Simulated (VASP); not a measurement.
Set up this calculation in VASP 6.6.1, as the native input.

```yaml
Task: single point
Functional: PBE
Dispersion: D3(BJ)
Potentials_or_basis: VASP PAW PBE potentials, release 64 (In_d, As)
Cutoff: 400 eV
k_mesh: 9 × 9 × 1
Occupations: gaussian, width 0.01 eV
Spin: no spin polarisation
Dipole_correction: yes
Further_INCAR_settings: ALGO = Normal; EDIFF = 1e-06; NBANDS = 16; NELMDL = -8
```

The structure of InAs lies in POSCAR:

```
InAs
1.0
    4.3970000000      0.0000000000      0.0000000000
   -2.1985000000      3.8079137004      0.0000000000
    0.0000000000      0.0000000000     28.0000000000
In As
1 1
Direct
    0.3333333333      0.6666666667      0.5076785714
    0.6666666667      0.3333333333      0.4923214286
```

The input as run:

INCAR

```
ALGO = Normal
DIPOL = 0.5 0.5 0.500
EDIFF = 1E-6
ENCUT = 400
GGA = PE
GGA_COMPAT = F
IDIPOL = 3
ISIF = 2
ISMEAR = 0
IVDW = 12
LASPH = T
LCHARG = F
LDIPOL = T
LREAL = F
LWAVE = F
NBANDS = 16
NELM = 120
NELMDL = -8
PREC = Accurate
SIGMA = 0.01
```

KPOINTS

```
k-points
0
Gamma
  9 9 1
```

Potentials or basis: VASP PAW PBE potentials, release 64 (In_d, As).

The run is started by

```console
$ cat potpaw_PBE.64/In_d/POTCAR potpaw_PBE.64/As/POTCAR > POTCAR
$ mpirun -np 1 vasp_std > vasp.out
```

It gave:

* Largest force: 0.319 eV/Å
* Band gap on the k mesh: 0.10 eV (least direct gap 0.50 eV)
* Dispersion energy per atom: -0.129 eV

Caveat: spin-orbit coupling is left out, which moves the levels of the heavy elements.

Run time: 75 s on 1 thread of Intel(R) Xeon(R) 6975P-C (Granite Rapids) (shared host), peak memory 0.44 GiB.
